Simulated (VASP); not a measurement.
Input of a VASP 6.6.1 run:

Contents of INCAR:

```
  PREC = Accurate
  ENCUT = 500
  EDIFF = 1E-7
  ISMEAR = -1
  SIGMA = 0.15
  LREAL = False
  LASPH = True
  NELM = 120
  ALGO = Normal
  ISIF = 3
  LWAVE = False
  LCHARG = False
  GGA = PE
  IBRION = 2
  NSW = 80
  EDIFFG = -0.001
  GGA_COMPAT = False
  NELMIN = 4
```

The input KPOINTS:

```
Automatic mesh
0
Gamma
  18 18 18
```

Contents of POSCAR:

```
W
1.0
   -1.5917776115      1.5917776115      1.5917776115
    1.5917776115     -1.5917776115      1.5917776115
    1.5917776115      1.5917776115     -1.5917776115
W
1
Direct
    0.0000000000      0.0000000000      0.0000000000
```

Potentials or basis: VASP PAW PBE potentials, release 64 (W_sv).

Command:

```console
$ cat potpaw_PBE.64/W_sv/POTCAR > POTCAR
$ mpirun -np 1 vasp_std > vasp.out
```

Problem. Predict the space group after relaxing (to 0.1 Å).

Solution. Im-3m (No. 229).

Problem. Predict the relaxed cell.

Solution. a = 2.759 Å, b = 2.759 Å, c = 2.759 Å, α = 109.47°, β = 109.47°, γ = 109.47°.

Problem. Predict the relaxed volume.

Solution. 16.17 Å³/atom.

Problem. Estimate the band gap on the k mesh.

Solution. Zero (bands 7 and 8 overlap by 6.22 eV).

Final structure:
```
W
1.0
    -1.59289    1.59289    1.59289
     1.59289   -1.59289    1.59289
     1.59289    1.59289   -1.59289
W
1
Direct
  0.00000 0.00000 0.00000
```

Caveat: spin-orbit coupling is left out, which moves the levels of the heavy elements.

The PBE cell relaxation behind this took 45 s of wall time on one MPI rank of Intel Xeon 8481C. The host was shared, so the time is rough.
